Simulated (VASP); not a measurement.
Set up this calculation in VASP 6.6.1, as the native input.

| Item | Value |
| --- | --- |
| Task | single point |
| Functional | PBE |
| Potentials or basis | VASP PAW PBE potentials, release 64 (Bi_d, Te) |
| Cutoff | 520 eV |
| k mesh | 8 × 8 × 8 |
| Occupations | gaussian, width 0.1 eV |
| Spin | no spin polarisation |
| Dipole correction | no |
| Further INCAR settings | ALGO = Normal; EDIFF = 1e-06; NBANDS = 24 |

The structure of BiTe3 lies in POSCAR:

```
BiTe3
1.0
   -3.2244420073      3.2244420073      3.2244420073
    3.2244420073     -3.2244420073      3.2244420073
    3.2244420073      3.2244420073     -3.2244420073
Bi Te
1 3
Direct
    0.0000000000      0.0000000000      0.0000000000
    0.0000000000      0.5000000000      0.5000000000
    0.5000000000      0.0000000000      0.5000000000
    0.5000000000      0.5000000000      0.0000000000
```

One way to write it, as run:

INCAR

```
PREC = Accurate
ENCUT = 520
EDIFF = 1E-6
ISMEAR = 0
SIGMA = 0.1
LREAL = False
LASPH = True
NELM = 80
ALGO = Normal
ISIF = 2
LWAVE = False
LCHARG = True
GGA = PE
LELF = True
LVHAR = True
NBANDS = 24
```

KPOINTS

```
Automatic mesh
0
Gamma
  8 8 8
```

Potentials or basis: VASP PAW PBE potentials, release 64 (Bi_d, Te).

Command:

```console
$ cat potpaw_PBE.64/Bi_d/POTCAR potpaw_PBE.64/Te/POTCAR > POTCAR
$ mpirun -np 1 vasp_std > vasp.out
```

It gave:

| Quantity | Value |
| --- | --- |
| Pressure | -0.1 GPa |
| Band gap on the k mesh | zero (an odd number of electrons rules out a gap without spin polarisation) |

Caveat: spin-orbit coupling is left out, which moves the levels of the heavy elements; an odd number of electrons without spin polarisation forces a metal; a magnetic or distorted state may lie lower.

Wall time 66 s on 1 thread of Intel(R) Xeon(R) Platinum 8259CL CPU @ 2.50GHz (Skylake/Cascade Lake) (shared host), peak memory 0.3 GiB.
